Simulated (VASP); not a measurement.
A run of VASP 6.6.1:

The input INCAR:

```
SYSTEM = GaSb
ALGO     = Normal         ! electronic algorithm
EDIFF    = 1E-6           ! SCF threshold, eV
ENCUT    = 500            ! plane-wave cutoff, eV
GGA      = PE             ! functional
GGA_COMPAT= .False.      
ISIF     = 2              ! what is computed and relaxed
ISMEAR   = 0              ! smearing method
LASPH    = .True.         ! aspherical terms in the spheres
LCHARG   = .False.        ! write CHGCAR
LREAL    = .False.        ! projectors in reciprocal space
LWAVE    = .False.        ! write WAVECAR
NBANDS   = 16             ! bands
NELM     = 120            ! most SCF steps
PREC     = Accurate       ! precision mode
SIGMA    = 0.15           ! smearing width, eV
```

File KPOINTS:

```
k-points
0
Gamma
  14 14 14
  0 0 0
```

POSCAR

```
GaSb
1.0
    0.0000000000      3.0590000000      3.0590000000
    3.0590000000      0.0000000000      3.0590000000
    3.0590000000      3.0590000000      0.0000000000
Ga Sb
1 1
Direct
    0.0143020595      0.0143020595     -0.0143020595
    0.7500000000      0.7500000000      0.7500000000
```

Potentials or basis: VASP PAW PBE potentials, release 64 (Ga_d, Sb).

Command:

```sh
$ cat potpaw_PBE.64/Ga_d/POTCAR potpaw_PBE.64/Sb/POTCAR > POTCAR
$ mpirun -np 1 vasp_std > vasp.out
```

Hardware: 1 thread of Oxide Virtual Turin-like Processor, on a shared host.

Q: Estimate the wall time of this run.

A: Wall time 6.1 min on 1 thread of Oxide Virtual Turin-like Processor, with other jobs on the host, peak memory 0.45 GiB. Counts: scf iterations 12, k points 428.
